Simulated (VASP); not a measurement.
Here is a VASP 6.6.1 calculation.

INCAR

```
SYSTEM = H
ALGO = Normal ; EDIFF = 1E-6
ENCUT = 400 ; GGA = PE
GGA_COMPAT = .FALSE. ; ISIF = 2
ISMEAR = 0 ; IVDW = 13
LASPH = .TRUE. ; LCHARG = .TRUE.
LELF = .TRUE. ; LREAL = .FALSE.
LVHAR = .TRUE. ; LWAVE = .FALSE.
NBANDS = 8 ; NELM = 120
NELMDL = -8 ; PREC = Accurate
SIGMA = 0.02
```

KPOINTS

```
k-points
0
G
  1 1 1
  0 0 0
```

POSCAR

```
H
1.0
   10.0000000000      0.0000000000      0.0000000000
    0.0000000000     10.0000000000      0.0000000000
    0.0000000000      0.0000000000     10.0000000000
H
2
Direct
    0.5000000000      0.5000000000      0.4650000000
    0.5000000000      0.5000000000      0.5350000000
```

Potentials or basis: VASP PAW PBE potentials, release 64 (H).

Command:

```console
$ cat potpaw_PBE.64/H/POTCAR > POTCAR
$ mpirun -np 1 vasp_gam > vasp.out
```

Q: What does it give for the largest force?

A: 2.038 eV/Å.

Q: Predict the gap between the frontier levels.

A: 10.38 eV.

Forces on the atoms (eV/Å):
```
H    0.000  0.000 -2.038
H    0.000  0.000  2.038
```

Cost: the PBE+D4 single point behind this (2 atoms in its input) took 36 s on one MPI rank of AMD EPYC 7R43 (Zen 3). The host was shared with other jobs.
